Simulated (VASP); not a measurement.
# Ge2Sb2O (P3m1) in VASP: relaxation of cell and atoms with PBE

Aim: the relaxation of cell and atoms of Ge2Sb2O with PBE.

Program: VASP 6.6.1. These are calculated values, not measurements. Logs are shortened: lines on timing, memory, paths and dates and some standing lists are left out, and cuts for length are marked.

### Step 1. The cell of the first run

Symmetry: P3m1, No. 156, trigonal system. The conventional cell has a = 4.299 Å, b = 4.299 Å, c = 6.986 Å, α = 90.00°, β = 90.00°, γ = 120.00°. Within 3.9 Å of Ge (site symmetry 3m) lie 6 Sb at 2.94 to 3.01 Å and 3 Ge at 3.56 Å and 3 O at 3.60 Å. Within 3.6 Å of Ge (site symmetry 3m) lie 4 Sb at 2.66 to 2.74 Å and 3 O at 3.09 Å and 3 Ge at 3.56 Å. Sb (site symmetry 3m) has 3 O at 2.64 Å and 4 Ge at 2.74 to 3.01 Å within 3.5 Å. Sb (site symmetry 3m) has 6 Ge at 2.66 to 2.94 Å and 1 O at 2.80 Å within 3.5 Å. O (site symmetry 3m) has 4 Sb at 2.64 to 2.80 Å and 6 Ge at 3.09 to 3.60 Å within 3.6 Å.

The cell was generated, and may not be a known phase.

### Step 2. Relaxation of cell and atoms, PBE

Contents of INCAR:

```
SYSTEM = Ge2Sb2O
PREC = Accurate ; ENCUT = 600
EDIFF = 1E-7 ; ISMEAR = 0
SIGMA = 0.15 ; LREAL = .FALSE.
LASPH = .TRUE. ; NELM = 120
ALGO = Normal ; ISIF = 3
LWAVE = .FALSE. ; LCHARG = .FALSE.
GGA = PE ; IBRION = 2
NSW = 36 ; EDIFFG = -0.08
GGA_COMPAT = .FALSE. ; NELMIN = 4
```

Contents of KPOINTS:

```
Automatic mesh
0
G
  3 3 2
  0 0 0
```

Contents of POSCAR:

```
Ge2Sb2O
1.0
    4.2994125100      0.0000000000      0.0000000000
   -2.1497062500      3.7234004500      0.0000000000
    0.0000000000      0.0000000000      6.9857636200
Ge Sb O
2 2 1
Direct
    0.0000000000      0.0000000000      0.9947784500
    0.6666666700      0.3333333300      0.6304441700
    0.6666666700      0.3333333300      0.2382995600
    0.3333333300      0.6666666700      0.7685953400
    0.3333333300      0.6666666700      0.3678844900
```

Potentials or basis: VASP PAW PBE potentials, release 64 (Ge_d, Sb, O).

Command:

```bash
> cat potpaw_PBE.64/Ge_d/POTCAR potpaw_PBE.64/Sb/POTCAR potpaw_PBE.64/O/POTCAR > POTCAR
> mpirun -np 1 vasp_std > vasp.out
```

OUTCAR:

```text
SYSTEM = Ge2Sb2O
   PREC = Accurate
   ENCUT = 600
   EDIFF = 1E-7
   ISMEAR = 0
   LREAL = .FALSE.
   LASPH = .TRUE.
   NELM = 120
   ISIF = 3
   GGA = PE
   IBRION = 2
   NSW = 36
   EDIFFG = -0.08
   NELMIN = 4

 ion  position               nearest neighbor table
   1  0.000  0.000  0.995-   4 2.94   4 2.94   4 2.94   3 3.01   3 3.01   3 3.01
   2  0.667  0.333  0.630-   4 2.66   4 2.66   4 2.66   3 2.74
   3  0.667  0.333  0.238-   5 2.64   5 2.64   5 2.64   2 2.74   1 3.01   1 3.01   1 3.01
   4  0.333  0.667  0.769-   2 2.66   2 2.66   2 2.66   5 2.80   1 2.94   1 2.94   1 2.94
   5  0.333  0.667  0.368-   3 2.64   3 2.64   3 2.64   4 2.80

  LATTYP: Found a hexagonal cell.
 ALAT       =     4.2994125100
 C/A-ratio  =     1.6248181824

  Lattice vectors:

 A1 = (   4.2994125100,   0.0000000000,   0.0000000000)
 A2 = (  -2.1497062500,   3.7234004500,   0.0000000000)
 A3 = (   0.0000000000,   0.0000000000,   6.9857636200)

Analysis of symmetry for initial positions (statically):
=====================================================================
 Subroutine PRICEL returns:
 Original cell was already a primitive cell.

 Routine SETGRP: Setting up the symmetry group for a
 hexagonal supercell.

 Subroutine GETGRP returns: Found  6 space group operations
 (whereof  6 operations were pure point group operations)
 out of a pool of 24 trial point group operations.

The static configuration has the point symmetry C_3v.

Analysis of symmetry for dynamics (positions and initial velocities):
=====================================================================
 Subroutine PRICEL returns:
 Original cell was already a primitive cell.

 Routine SETGRP: Setting up the symmetry group for a
 hexagonal supercell.

 Subroutine GETGRP returns: Found  6 space group operations
 (whereof  6 operations were pure point group operations)
 out of a pool of 24 trial point group operations.

The dynamic configuration has the point symmetry C_3v.

 Subroutine INISYM returns: Found  6 space group operations
 (whereof  6 operations are pure point group operations),
 and found     1 'primitive' translations

----------------------------------------------------------------------------------------

                                     Primitive cell

  volume of cell :     111.8311

  direct lattice vectors                    reciprocal lattice vectors
     4.299412510  0.000000000  0.000000000     0.232589917  0.134285851  0.000000000
    -2.149706250  3.723400450  0.000000000     0.000000000  0.268571703  0.000000000
     0.000000000  0.000000000  6.985763620     0.000000000  0.000000000  0.143148273

  length of vectors
     4.299412510  4.299412503  6.985763620     0.268571703  0.268571703  0.143148273

  position of ions in fractional coordinates (direct lattice)
     0.000000000  0.000000000  0.994778450
     0.666666670  0.333333330  0.630444170
     0.666666670  0.333333330  0.238299560
     0.333333330  0.666666670  0.768595340
     0.333333330  0.666666670  0.367884490

  ion indices of the primitive-cell ions
   primitive index   ion index
                 1           1
                 2           2
                 3           3
                 4           4
                 5           5

----------------------------------------------------------------------------------------

 KPOINTS: Automatic mesh

Automatic generation of k-mesh.
 Grid dimensions read from file:
 generate k-points for:    3    3    2

 Generating k-lattice:

  Cartesian coordinates                     Fractional coordinates (reciprocal lattice)
     0.077529972  0.044761950  0.000000000     0.333333333  0.000000000  0.000000000
     0.000000000  0.089523901  0.000000000     0.000000000  0.333333333  0.000000000
     0.000000000  0.000000000  0.071574137     0.000000000  0.000000000  0.500000000

  Length of vectors
     0.089523901  0.089523901  0.071574137

  Shift w.r.t. Gamma in fractional coordinates (k-lattice)
     0.000000000  0.000000000  0.000000000

 Subroutine IBZKPT returns following result:
 ===========================================

 Found      6 irreducible k-points:

 Following reciprocal coordinates:
            Coordinates               Weight
  0.000000  0.000000  0.000000      1.000000
  0.333333  0.000000  0.000000      6.000000
  0.333333  0.333333  0.000000      2.000000
  0.000000  0.000000  0.500000      1.000000
  0.333333  0.000000  0.500000      6.000000
  0.333333  0.333333  0.500000      2.000000
   k-points           NKPTS =      6   k-points in BZ     NKDIM =      6   number of bands    NBANDS=     26
   number of dos      NEDOS =    301   number of ions     NIONS =      5
   total plane-waves  NPLWV =  72576
   dimension x,y,z NGX =    36 NGY =   36 NGZ =   56
   dimension x,y,z NGXF=    72 NGYF=   72 NGZF=  112
   ions per type =               2   2   1
   NGX,Y,Z   is equivalent  to a cutoff of  13.92, 13.92, 13.33 a.u.
   NGXF,Y,Z  is equivalent  to a cutoff of  27.84, 27.84, 26.65 a.u.
 SYSTEM =  Ge2Sb2O
   PREC   = accura    normal or accurate (medium, high low for compatibility)
   ISTART =      0    job   : 0-new  1-cont  2-samecut
   ICHARG =      2    charge: 1-file 2-atom 10-const
   ISPIN  =      1    spin polarized calculation?
   LNONCOLLINEAR =      F non collinear calculations
   LSORBIT =      F    spin-orbit coupling
   LASPH  =      T    aspherical Exc in radial PAW
   ENCUT  =  600.0 eV  44.10 Ry    6.64 a.u.   8.59  8.59 13.95*2*pi/ulx,y,z
   NELM   =    120;   NELMIN=  4; NELMDL= -5     # of ELM steps
   EDIFF  = 0.1E-06   stopping-criterion for ELM
   LREAL  =      F    real-space projection
   EDIFFG = -.8E-01   stopping-criterion for IOM
   NSW    =     36    number of steps for IOM
   IBRION =      2    ionic relax: 0-MD 1-quasi-New 2-CG
   NFREE  =      1    steps in history (QN), initial steepest desc. (CG)
   ISIF   =      3    stress and relaxation
   ISYM   =      2    0-nonsym 1-usesym 2-fastsym
   POTIM  = 0.5000    time-step for ionic-motion
   TEBEG  =    0.0;   TEEND  =   0.0 temperature during run
   PSTRESS=    0.0 pullay stress
   NELECT =      44.0000    total number of electrons
   NUPDOWN=      -1.0000    fix difference up-down
   EMIN   =  10.00;   EMAX   =-10.00  energy-range for DOS
   EFERMI =   0.00;   METHOD = LEGACY
   ISMEAR =     0;   SIGMA  =   0.15  broadening in eV -4-tet -1-fermi 0-gaus
   EFERMI_NEDOS =   21; number of points for ismear=-14 and -15
   IALGO  =     38    algorithm
   IMIX   =      4    mixing-type and parameters
     AMIX     =   0.40;   BMIX     =  1.00
     AMIX_MAG =   1.60;   BMIX_MAG =  1.00
  volume/ion in A,a.u.               =      22.37       150.93
  Fermi-wavevector in a.u.,A,eV,Ry     =   1.199605  2.266924 19.579482  1.439051
  Thomas-Fermi vector in A             =   2.335463
   LORBIT       =      0    0 simple, 1 ext, 2 COOP (PROOUT), +10 PAW based schemes
   GGA     = PE    functional components
   LHFCALC =     F    Hartree Fock is set to
   AEXX    =    0.0000 exact exchange contribution
   IVDW    =     0    specifies the selected vdW correction
   LEPSILON=     F    determine dielectric tensor
   LRPA    =     F    only Hartree local field effects (RPA)
 conjugate gradient relaxation of ions
 non-spin polarized calculation
 Gauss-broadening in eV      SIGMA  =   0.15
  energy-cutoff  :      600.00
  volume of cell :      111.83
 maximum number of plane-waves:      3753
 NGX is ok and might be reduce to    36
   NGX = 17   NGY = 17   NGZ = 27

--------------------------------------- Ionic step        1  -------------------------------------------

 number of electron      44.0000027 magnetization

 Free energy of the ion-electron system (eV)
  ---------------------------------------------------
  ext. energy  EPLUGINS =         0.00000000
  ---------------------------------------------------
  free energy    TOTEN  =       -21.13272068 eV

  energy without entropy =      -21.06576956  energy(sigma->0) =      -21.09924512

------------------------ aborting loop because EDIFF is reached ----------------------------------------

  FORCE on cell =-STRESS in cart. coord.  units (eV):
  Direction    XX          YY          ZZ          XY          YZ          ZX
  --------------------------------------------------------------------------------------
  -------------------------------------------------------------------------------------
  Total        0.0180565      0.0180565     -1.4684249      0.0000000      0.0000000      0.0000000
  in kB        0.2586911      0.2586911    -21.0377643      0.0000000      0.0000000      0.0000000
  external PRESSURE =      -6.8401274 kB  Pullay stress =       0.0000000 kB
[... 98 lines left out ...]
  FREE ENERGIE OF THE ION-ELECTRON SYSTEM (eV)
  ---------------------------------------------------
  free  energy   TOTEN  =       -21.2931286340 eV

  energy  without entropy=      -21.2437537624  energy(sigma->0) =      -21.26844120

 E-fermi :   6.1885     XC(G=0):  -9.9555

 val. band max:        6.1579027263   @ k =   0.3333   0.3333   0.0000
 cond. band min:       6.5860292760   @ k =   0.3333   0.0000   0.0000
 fundamental gap:      0.4281265497
 Fermi energy:         6.1885230026

 k-point     1 :       0.0000    0.0000    0.0000
  band No.  band energies     occupation
      1     -18.8550      2.00000
      2     -18.8550      2.00000
      3     -18.8326      2.00000
      4     -18.8326      2.00000
      5     -18.8306      2.00000
      6     -18.6653      2.00000
[... 163 lines left out ...]
     25       8.3837      0.00000
     26       9.0635      0.00000

[... ionic steps 4 to 17 ...]

--------------------------------------- Ionic step       18  -------------------------------------------

 number of electron      43.9999993 magnetization

------------------------ aborting loop because EDIFF is reached ----------------------------------------

  FORCE on cell =-STRESS in cart. coord.  units (eV):
  Direction    XX          YY          ZZ          XY          YZ          ZX
  --------------------------------------------------------------------------------------
  -------------------------------------------------------------------------------------
  Total        0.1419470      0.1419470      0.0197635      0.0000000      0.0000000     -0.0000000
  in kB        2.0697470      2.0697470      0.2881748      0.0000000      0.0000000     -0.0000000
  external PRESSURE =       1.4758896 kB  Pullay stress =       0.0000000 kB
[... 63 lines left out ...]
  energy  without entropy=      -22.1590958939  energy(sigma->0) =      -22.16601051

--------------------------------------- Ionic step       20  -------------------------------------------

 number of electron      44.0000012 magnetization

 Free energy of the ion-electron system (eV)
  ---------------------------------------------------
  ext. energy  EPLUGINS =         0.00000000
  ---------------------------------------------------
  free energy    TOTEN  =       -22.17424390 eV

  energy without entropy =      -22.16052895  energy(sigma->0) =      -22.16738642

 E-fermi :   6.3298     XC(G=0): -10.0407

 val. band max:        6.3058598390   @ k =   0.3333   0.3333   0.0000
 cond. band min:       6.7641427419   @ k =   0.3333   0.3333   0.0000
 fundamental gap:      0.4582829029
 Fermi energy:         6.3297687297

 k-point     1 :       0.0000    0.0000    0.0000
  band No.  band energies     occupation
      1     -18.7133      2.00000
      2     -18.7133      2.00000
      3     -18.6878      2.00000
      4     -18.6878      2.00000
      5     -18.6866      2.00000
      6     -18.4093      2.00000
[... 195 lines left out ...]
  FREE ENERGIE OF THE ION-ELECTRON SYSTEM (eV)
  ---------------------------------------------------
  free  energy   TOTEN  =       -22.1742438958 eV

  energy  without entropy=      -22.1605289526  energy(sigma->0) =      -22.16738642

 reached required accuracy - stopping structural energy minimisation
```

Wall time 7.2 min (1 thread of Intel Xeon 8481C, shared host); peak memory 0.28 GiB.

Results:

- Free energy: -22.1742 eV
- Relaxed volume: 22.01 Å³/atom
- Relaxed cell: a = 3.935 Å, b = 3.935 Å, c = 8.206 Å, α = 90.00°, β = 90.00°, γ = 120.00°
- Space group after relaxing (to 0.1 Å): P3m1 (No. 156)
- Energy gained by relaxing: 208.3 meV/atom
- Ionic steps: 20
- Pressure after relaxing: -0.1 GPa
- Largest force after relaxing: 0.032 eV/Å
- Band gap on the k mesh: zero (bands 22 and 23 overlap by 1.39 eV)

Forces on the atoms (eV/Å):
```
Ge   0.000  0.000  0.014
Ge   0.000  0.000 -0.009
Sb   0.000  0.000  0.026
Sb   0.000  0.000 -0.032
O    0.000  0.000  0.000
```

Step by step:
| step | energy change (eV) | largest force (eV/Å) | pressure (GPa) | volume (Å³) |
| --- | --- | --- | --- | --- |
| 1 | 0.0000 | 1.2192 | -0.68 | 111.83 |
| 2 | -0.1509 | 0.9517 | 0.44 | 110.29 |
| 3 | -0.1604 | 0.9393 | 0.87 | 109.81 |
| 4 | -0.2923 | 0.9653 | 0.65 | 110.32 |
| 5 | -0.5188 | 1.8356 | 0.53 | 111.70 |
| 6 | -0.6095 | 1.5188 | 0.14 | 112.12 |
| 7 | -0.7654 | 1.0613 | -0.67 | 113.23 |
| 8 | -0.7727 | 0.8311 | -0.44 | 114.80 |
| 9 | -0.8010 | 0.9257 | -0.79 | 114.20 |
| 10 | -0.8540 | 0.8591 | -0.72 | 113.48 |
| 11 | -0.9661 | 0.4924 | -0.07 | 111.33 |
| 12 | -0.8939 | 1.0645 | 2.50 | 107.05 |
| 13 | -0.9906 | 0.5510 | 0.57 | 109.98 |
| 14 | -1.0067 | 0.4176 | 0.05 | 110.65 |
| 15 | -1.0182 | 0.1808 | -0.83 | 111.87 |
| 16 | -1.0282 | 0.1931 | -0.22 | 110.63 |
| 17 | -1.0301 | 0.2089 | 0.21 | 109.84 |
| 18 | -1.0348 | 0.1707 | 0.15 | 109.88 |
| 19 | -1.0402 | 0.1077 | 0.01 | 109.99 |
| 20 | -1.0415 | 0.0323 | -0.09 | 110.06 |

Final structure:
```
Ge Sb O
1.0
     3.93521    0.00000    0.00000
    -1.96761    3.40799    0.00000
     0.00000    0.00000    8.20633
Ge Sb O
2 2 1
Cartesian
  0.0000 0.0000 0.0315
  1.9676 1.1360 4.9542
  1.9676 1.1360 2.1358
  0.0000 2.2720 6.6879
  0.0000 2.2720 2.6034
```

Caveat: the k points lie up to 0.61 Å⁻¹ apart in the final cell, too coarse for converged energies and pressures of a metal; a cell axis changed by over 15 % at a fixed basis, so the end point is rough; spin-orbit coupling is left out, which moves the levels of the heavy elements; the relaxation stopped at a loose force limit of 0.08 eV/Å, so its end isn't a converged minimum.

The gap in the log of VASP goes by the Fermi energy; the results here count the filled bands.